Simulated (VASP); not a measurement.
Rh, 1 atom in the cell. The structure is cubic, space group Im-3m (No. 229). The conventional cell has a = 3.017 Å, b = 3.017 Å, c = 3.017 Å, α = 90.00°, β = 90.00°, γ = 90.00°. Rh (site symmetry m-3m) has 14 Rh at 2.61 to 3.02 Å within 3.4 Å. This isn't the form of Rh at room conditions, which is fcc.

```yaml
Program: VASP 6.6.1
Task: single point
Functional: r2SCAN
Potentials_or_basis: VASP PAW PBE potentials, release 64 (Rh_sv_GW)
Cutoff: 680 eV
k_mesh: 16 × 16 × 16
Occupations: fermi-dirac, width 0.05 eV
Spin: collinear spin, ferromagnetic start
Starting_moments: "[0.873] μB"
Dipole_correction: no
Further_INCAR_settings: ALGO = Normal; EDIFF = 1e-06; NBANDS = 18
```

Potentials or basis: VASP PAW PBE potentials, release 64 (Rh_sv_GW).

The run is started by

```bash
$ cat potpaw_PBE.64/Rh_sv_GW/POTCAR > POTCAR
$ cp INCAR.step1 INCAR
$ mpirun -np 1 vasp_std > vasp.out
$ cp INCAR.step2 INCAR
$ mpirun -np 1 vasp_std > vasp.out
```

Hardware: 1 thread of Intel(R) Xeon(R) Platinum 8488C (Sapphire Rapids) (shared host).

Q: How long does it take, and how much memory?

A: Run time: 2.8 min on 1 thread of Intel(R) Xeon(R) Platinum 8488C (Sapphire Rapids), on a shared host, peak memory 0.24 GiB. Counts: k points 145.
